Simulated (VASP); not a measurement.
Runs of VASP 6.6.1 on Ta2N. The structure is that of space group P-3m1 (No. 164), or close to it. The cells are those of the table. 

| cell | gap on the mesh (eV) | pressure (GPa) | largest force (eV/Å) |
| --- | --- | --- | --- |
| a = 2.918, b = 2.918, c = 5.513 Å, angles 90.0, 90.0, 120.0°, 3 atoms | none | (a) | 0.90 |
| a = 3.004, b = 3.004, c = 5.202 Å, angles 90.0, 90.0, 120.0°, 3 atoms | none | 1.3 | 0.63 |
| a = 3.274, b = 3.274, c = 4.381 Å, angles 90.0, 90.0, 120.0°, 3 atoms | none | 3.3 | 1.22 |
| a = 3.189, b = 3.189, c = 4.618 Å, angles 90.0, 90.0, 120.0°, 3 atoms | none | 1.4 | 0.61 |

Alike in all rows: task single point; level PBE; potentials or basis VASP PAW PBE potentials, release 64 (Ta_pv, N); no spin polarisation; k mesh 18 × 18 × 12; cutoff (eV) 520; smearing gaussian 0.15 eV.

Question: Estimate the missing entries.

Answer: (a) 4.1.

Caveats: spin-orbit coupling is left out, which moves the levels of the heavy elements; the stress differs along the axes, from -19 to 16 GPa (at least some runs); the stress differs along the axes, from -11 to 7 GPa (at least some runs); the stress differs along the axes, from -11 to 31 GPa (at least some runs); forces of over 1 eV/Å act on the atoms, so gaps and moduli don't describe the material at rest (at least some runs); the stress differs along the axes, from -5 to 14 GPa (at least some runs).

A k mesh can miss the band edges, and the runs leave out spin-orbit coupling on Ta.

A gap of «none» marks levels without a gap at the run's occupations.

Cost: 4 timed runs behind this (PBE single point; inputs of 3 atoms) needed 90 s to 1.7 min of wall time each, on one MPI rank of Intel Xeon 6975P-C (Granite Rapids). Launch command: `mpirun -np 1 vasp_std > vasp.out`. The hosts were shared with other jobs, which can slow a run.
